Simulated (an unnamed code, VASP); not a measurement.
**One calculation of SiSb, two programs**

File INCAR:

```
SYSTEM = SiSb
ALGO = Normal
EDIFF = 1E-7
EDIFFG = -0.01
ENCUT = 500
GGA = PE
GGA_COMPAT = .FALSE.
IBRION = 2
ISIF = 3
ISMEAR = 1
LASPH = .TRUE.
LCHARG = .FALSE.
LREAL = .FALSE.
LWAVE = .FALSE.
NELM = 120
NELMIN = 4
NSW = 60
PREC = Accurate
SIGMA = 0.05
```

Contents of KPOINTS:

```
k-points
0
G
  5 5 5
  0 0 0
```

The input POSCAR:

```
SiSb
1.0
    0.0000000000      2.9891380000      2.9891380000
    2.9891380000      0.0000000000      2.9891380000
    2.9891380000      2.9891380000      0.0000000000
Si Sb
1 1
Direct
    0.0000000000      0.0000000000      0.0000000000
    0.2500000000      0.2500000000      0.2500000000
```

Input for the unnamed code:

```yaml
crystal:
  lattice:
    - [0.0, 2.989138, 2.989138]
    - [2.989138, 0.0, 2.989138]
    - [2.989138, 2.989138, 0.0]
  atoms:
    - { symbol: Si, position: [0.0, 0.0, 0.0] }
    - { symbol: Sb, position: [0.25, 0.25, 0.25] }
  symmetry: { tolerance: 0.0003 }
kpoints:
  mp_grid: { grid: [5, 5, 5], shift: [0, 0, 0] }
magnetization:
  spin_polarized: false
scf:
  occupations: { method: methfessel_paxton, width: 0.05 }
hamiltonian:
  pseudopotentials: { kind: paw }
  xc: pbe
basis:
  ecutwfc: 420
output:
  forces: true
  stress: true
  eigenvalues: true
relax:
  max_steps: 40
  cell: {}
```

Alike in both runs: task relaxation of cell and atoms; functional PBE; k mesh 5 × 5 × 5; occupations methfessel-paxton of order 1, width 0.05 eV; no spin polarisation.

```csv
,VASP,unnamed code
version,VASP 6.6.1,unnamed code
potentials or method,"VASP PAW PBE potentials, release 64 (Si, Sb), cutoff 500 eV",PAW plane waves
valence electrons in the cell,9,19
```

|  | VASP | unnamed code | unnamed code less VASP |
| --- | --- | --- | --- |
| gap on the k mesh at the Fermi level, each at its own relaxed structure (eV) | none | none | - |
| relaxed volume (Å³/atom) | 29.50 | 29.37 | -0.137 |
| relaxed cell length with the largest relative difference (Å) | 4.370 | 4.363 | -0.0068 |

A gap of «none» marks a metal or a gap that the smearing closes. VASP's potentials hold 9 valence electrons a cell and the unnamed code's 19, so a difference there can come from the potentials and not from the codes.

The k mesh is coarse, so the values compare programs but aren't converged. Neither program's run includes spin-orbit coupling.

Cost of the runs:

|  | unnamed code | VASP |
| --- | --- | --- |
| wall time | 4.5 s | not given |
| run on | 1 thread | 1 core |
| processor | Arm Neoverse V2 | AMD EPYC 7R43 (Zen 3) |
| launch command | `dft run input.yaml --threads 1 --pin off --max-ram 2560MiB --backend cpu --events-out ev --progress --plain --runs-dir out` | `mpirun -np 1 vasp_std > vasp.out` |

Each run was timed once on a shared host, so it is rough. The unnamed code's time covers its whole relaxation, of 4 steps. The unnamed code was a development build. These times show the scale of the cost.
